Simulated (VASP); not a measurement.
# Ir (I4/mmm) in VASP: further runs

Ir is run at these levels: PBEsol; tasks: electric field gradients.

All numbers are computed with VASP 6.6.1; they aren't measurements. Logs are shortened: lines on timing, memory, paths and dates and some standing lists are left out, and cuts for length are marked.

### Step 1. The cell of the first run

Symmetry: I4/mmm, No. 139, tetragonal system. The conventional cell has a = 2.715 Å, b = 2.715 Å, c = 3.916 Å, α = 90.00°, β = 90.00°, γ = 90.00°. Within 3.6 Å of Ir (site symmetry 4/mmm) lie 12 Ir at 2.71 to 2.74 Å.

### Step 2. Electric field gradients, PBEsol (zz strain of +2 %)

Contents of INCAR:

```
PREC = Accurate ; ENCUT = 400
EDIFF = 1E-8 ; ISMEAR = -1
SIGMA = 0.05 ; LREAL = F
LASPH = T ; NELM = 120
ALGO = Normal ; ISIF = 2
LWAVE = F ; LCHARG = F
GGA = PS ; LEFG = T
NBANDS = 10 ; GGA_COMPAT = F
```

Contents of KPOINTS:

```
Automatic mesh
0
Gamma
  15 15 15
```

Contents of POSCAR:

```
Ir
1.0
    0.0000000000      1.9197000000      1.9580940000
    1.9197000000      0.0000000000      1.9580940000
    1.9197000000      1.9197000000      0.0000000000
Ir
1
Direct
    0.0000000000      0.0000000000      0.0000000000
```

Potentials or basis: VASP PAW PBE potentials, release 64 (Ir).

The run is started by

```console
$ cat potpaw_PBE.64/Ir/POTCAR > POTCAR
$ mpirun -np 1 vasp_std > vasp.out
```

OUTCAR:

```text
PREC = Accurate
   ENCUT = 400
   EDIFF = 1E-8
   ISMEAR = -1
   LREAL = F
   LASPH = T
   NELM = 120
   ISIF = 2
   GGA = PS

 ion  position               nearest neighbor table
   1  0.000  0.000  0.000-

  LATTYP: Found a body centered tetragonal cell.
 ALAT       =     2.7148657757
 C/A-ratio  =     1.4424978336

  Lattice vectors:

 A1 = (  -1.9197000000,   0.0000000000,   1.9580940000)
 A2 = (   1.9197000000,   0.0000000000,   1.9580940000)
 A3 = (   0.0000000000,   1.9197000000,  -1.9580940000)

Analysis of symmetry for initial positions (statically):
=====================================================================
 Subroutine PRICEL returns:
 Original cell was already a primitive cell.

 Routine SETGRP: Setting up the symmetry group for a
 body centered tetragonal supercell.

 Subroutine GETGRP returns: Found 16 space group operations
 (whereof 16 operations were pure point group operations)
 out of a pool of 16 trial point group operations.

The static configuration has the point symmetry D_4h.

Analysis of symmetry for dynamics (positions and initial velocities):
=====================================================================
 Subroutine PRICEL returns:
 Original cell was already a primitive cell.

 Routine SETGRP: Setting up the symmetry group for a
 body centered tetragonal supercell.

 Subroutine GETGRP returns: Found 16 space group operations
 (whereof 16 operations were pure point group operations)
 out of a pool of 16 trial point group operations.

The dynamic configuration has the point symmetry D_4h.

 Subroutine INISYM returns: Found 16 space group operations
 (whereof 16 operations are pure point group operations),
 and found     1 'primitive' translations

----------------------------------------------------------------------------------------

                                     Primitive cell

  volume of cell :      14.4321

  direct lattice vectors                    reciprocal lattice vectors
     0.000000000  1.919700000  1.958094000    -0.260457363  0.260457363  0.255350356
     1.919700000  0.000000000  1.958094000     0.260457363 -0.260457363  0.255350356
     1.919700000  1.919700000  0.000000000     0.260457363  0.260457363 -0.255350356

  length of vectors
     2.742148829  2.742148829  2.714865776     0.448196252  0.448196252  0.448196252

  position of ions in fractional coordinates (direct lattice)
     0.000000000  0.000000000  0.000000000

  ion indices of the primitive-cell ions
   primitive index   ion index
                 1           1

----------------------------------------------------------------------------------------

 KPOINTS: Automatic mesh

Automatic generation of k-mesh.
 Grid dimensions read from file:
 generate k-points for:   15   15   15

 Generating k-lattice:

  Cartesian coordinates                     Fractional coordinates (reciprocal lattice)
    -0.017363824  0.017363824  0.017023357     0.066666667  0.000000000  0.000000000
     0.017363824 -0.017363824  0.017023357     0.000000000  0.066666667  0.000000000
     0.017363824  0.017363824 -0.017023357    -0.000000000 -0.000000000  0.066666667

  Length of vectors
     0.029879750  0.029879750  0.029879750

  Shift w.r.t. Gamma in fractional coordinates (k-lattice)
     0.000000000  0.000000000  0.000000000

 Subroutine IBZKPT returns following result:
 ===========================================

 Found    288 irreducible k-points:

 Following reciprocal coordinates:
            Coordinates               Weight
  0.000000  0.000000  0.000000      1.000000
  0.066667  0.000000  0.000000      8.000000
  0.133333  0.000000  0.000000      8.000000
  0.200000  0.000000  0.000000      8.000000
  0.266667  0.000000  0.000000      8.000000
  0.333333 -0.000000  0.000000      8.000000
[... 16 lines left out ...]
  0.133333  0.133333  0.000000      2.000000
  0.200000  0.133333  0.000000      8.000000
 [... further k-points ...]
   k-points           NKPTS =    288   k-points in BZ     NKDIM =    288   number of bands    NBANDS=     10
   number of dos      NEDOS =    301   number of ions     NIONS =      1
   total plane-waves  NPLWV =   5832
   dimension x,y,z NGX =    18 NGY =   18 NGZ =   18
   dimension x,y,z NGXF=    36 NGYF=   36 NGZF=   36
   ions per type =               1
   NGX,Y,Z   is equivalent  to a cutoff of  10.91, 10.91, 11.02 a.u.
   NGXF,Y,Z  is equivalent  to a cutoff of  21.83, 21.83, 22.04 a.u.
 SYSTEM =  unknown system
   PREC   = accura    normal or accurate (medium, high low for compatibility)
   ISTART =      0    job   : 0-new  1-cont  2-samecut
   ICHARG =      2    charge: 1-file 2-atom 10-const
   ISPIN  =      1    spin polarized calculation?
   LNONCOLLINEAR =      F non collinear calculations
   LSORBIT =      F    spin-orbit coupling
   LASPH  =      T    aspherical Exc in radial PAW
   ENCUT  =  400.0 eV  29.40 Ry    5.42 a.u.   4.47  4.47  4.43*2*pi/ulx,y,z
   NELM   =    120;   NELMIN=  2; NELMDL= -5     # of ELM steps
   EDIFF  = 0.1E-07   stopping-criterion for ELM
   LREAL  =      F    real-space projection
   EDIFFG = 0.1E-06   stopping-criterion for IOM
   NSW    =      0    number of steps for IOM
   IBRION =     -1    ionic relax: 0-MD 1-quasi-New 2-CG
   NFREE  =      0    steps in history (QN), initial steepest desc. (CG)
   ISIF   =      2    stress and relaxation
   ISYM   =      2    0-nonsym 1-usesym 2-fastsym
   POTIM  = 0.5000    time-step for ionic-motion
   TEBEG  =    0.0;   TEEND  =   0.0 temperature during run
   PSTRESS=    0.0 pullay stress
   NELECT =       9.0000    total number of electrons
   NUPDOWN=      -1.0000    fix difference up-down
   EMIN   =  10.00;   EMAX   =-10.00  energy-range for DOS
   EFERMI =   0.00;   METHOD = LEGACY
   ISMEAR =    -1;   SIGMA  =   0.05  broadening in eV -4-tet -1-fermi 0-gaus
   EFERMI_NEDOS =   21; number of points for ismear=-14 and -15
   IALGO  =     38    algorithm
   IMIX   =      4    mixing-type and parameters
     AMIX     =   0.40;   BMIX     =  1.00
     AMIX_MAG =   1.60;   BMIX_MAG =  1.00
  volume/ion in A,a.u.               =      14.43        97.39
  Fermi-wavevector in a.u.,A,eV,Ry     =   1.398660  2.643085 26.616406  1.956251
  Thomas-Fermi vector in A             =   2.521796
   LORBIT       =      0    0 simple, 1 ext, 2 COOP (PROOUT), +10 PAW based schemes
   GGA     = PS    functional components
   LHFCALC =     F    Hartree Fock is set to
   AEXX    =    0.0000 exact exchange contribution
   IVDW    =     0    specifies the selected vdW correction
   LEPSILON=     F    determine dielectric tensor
   LRPA    =     F    only Hartree local field effects (RPA)
 non-spin polarized calculation
  energy-cutoff  :      400.00
  volume of cell :       14.43
 maximum number of plane-waves:       276
 NGX is ok and might be reduce to    18

 number of electron       8.9999998 magnetization

 Free energy of the ion-electron system (eV)
  ---------------------------------------------------
  ext. energy  EPLUGINS =         0.00000000
  ---------------------------------------------------
  free energy    TOTEN  =        -9.81507007 eV

  energy without entropy =       -9.80680691  energy(sigma->0) =       -9.81093849

 E-fermi :   9.9458     XC(G=0): -13.9854

 val. band max:        9.9454940144   @ k =  -0.3333   0.3333   0.0000
 cond. band min:       9.9481310769   @ k =  -0.1333   0.4667   0.4000
 fundamental gap:      0.0026370625
 Fermi energy:         9.9458118475

 k-point     1 :       0.0000    0.0000    0.0000
  band No.  band energies     occupation
      1      -1.0726      2.00000
      2       5.9469      2.00000
      3       6.2022      2.00000
      4       6.2022      2.00000
      5       8.5716      2.00000
      6       8.9131      2.00000
      7      24.2659      0.00000
      8      29.3126      0.00000
      9      29.9184      0.00000
     10      29.9184      0.00000

 k-point     2 :       0.0667    0.0000    0.0000
  band No.  band energies     occupation
      1      -0.8792      2.00000
      2       5.9419      2.00000
      3       6.1882      2.00000
      4       6.2855      2.00000
      5       8.5260      2.00000
      6       8.8538      2.00000
      7      24.5963      0.00000
      8      28.6662      0.00000
      9      29.8622      0.00000
     10      30.2362      0.00000
[... 274 lines left out ...]
 k-point    24 :       0.2000    0.1333    0.0000
  band No.  band energies     occupation
      1       0.5120      2.00000
      2       5.0019      2.00000
      3       6.8820      2.00000
      4       7.0624      2.00000
      5       7.6670      2.00000
      6       9.3246      1.99999
      7      26.8489      0.00000
      8      26.9272      0.00000
      9      29.9677      0.00000
     10      30.4234      0.00000

 [... further k-points ...]

------------------------ aborting loop because EDIFF is reached ----------------------------------------

  FORCE on cell =-STRESS in cart. coord.  units (eV):
  Direction    XX          YY          ZZ          XY          YZ          ZX
  --------------------------------------------------------------------------------------
  -------------------------------------------------------------------------------------
  Total       -0.5761818     -0.5761818     -1.2425292      0.0000000      0.0000000      0.0000000
  in kB      -63.9646215    -63.9646215   -137.9389511      0.0000000      0.0000000      0.0000000
  external PRESSURE =     -88.6227314 kB  Pullay stress =       0.0000000 kB

 VOLUME and BASIS-vectors are now :
 -----------------------------------------------------------------------------
  energy-cutoff  :      400.00
  volume of cell :       14.43
      direct lattice vectors                 reciprocal lattice vectors
     0.000000000  1.919700000  1.958094000    -0.260457363  0.260457363  0.255350356
     1.919700000  0.000000000  1.958094000     0.260457363 -0.260457363  0.255350356
     1.919700000  1.919700000  0.000000000     0.260457363  0.260457363 -0.255350356

 POSITION                                       TOTAL-FORCE (eV/Angst)
 -----------------------------------------------------------------------------------
      0.00000      0.00000      0.00000         0.000000      0.000000      0.000000
 -----------------------------------------------------------------------------------
    total drift:                                0.000000     -0.000000     -0.000000

  FREE ENERGIE OF THE ION-ELECTRON SYSTEM (eV)
  ---------------------------------------------------
  free  energy   TOTEN  =        -9.8150700674 eV

  energy  without entropy=       -9.8068069145  energy(sigma->0) =       -9.81093849

 Electric field gradients (V/A^2)
---------------------------------------------------------------------
 ion       V_xx      V_yy      V_zz      V_xy      V_xz      V_yz
---------------------------------------------------------------------
   1      -7.093    -7.093    14.187     0.000     0.000     0.000
---------------------------------------------------------------------

 Electric field gradients after diagonalization (V/A^2)
 (convention: |V_zz| > |V_xx| > |V_yy|)
----------------------------------------------------------------------
 ion       V_xx      V_yy      V_zz     asymmetry (V_yy - V_xx)/ V_zz
----------------------------------------------------------------------
   1      -7.094    -7.093    14.187       0.000
----------------------------------------------------------------------

           NMR quadrupolar parameters

 Cq : quadrupolar parameter    Cq=e*Q*V_zz/h
 eta: asymmetry parameters     (V_yy - V_xx)/ V_zz
 Q  : nuclear electric quadrupole moment in mb (millibarn)
----------------------------------------------------------------------
 ion       Cq(MHz)       eta       Q (mb)
----------------------------------------------------------------------
   1       0.034       0.000       1.000
----------------------------------------------------------------------
```

It took 28 s on 1 thread of Intel Xeon (Emerald Rapids), shared host; peak memory 0.14 GiB.

Results:

| Item | Value |
| --- | --- |
| Free energy | -9.8151 eV |
| Pressure | -8.9 GPa |
| Band gap on the k mesh | zero (an odd number of electrons rules out a gap without spin polarisation) |
| Largest electric field gradient by atom | Ir +14.2 V/Å² |

Electric field gradients, principal values (V/Å²):
```csv
atom,least,middle,greatest (by size)
1 Ir,-7.093,-7.094,14.187
```

Caveat: the cell differs from its parent crystal (zz strain of +2 %); the stress differs along the axes, from -14 to -6 GPa; without QUAD_EFG the Cq values of the log hold for a quadrupole moment of 1 mb, not for the nuclei; the PAW data sets were made with another functional, which shifts forces and pressure a little; spin-orbit coupling is left out, which moves the levels of the heavy elements.

(Continued in part 2 of 2.)
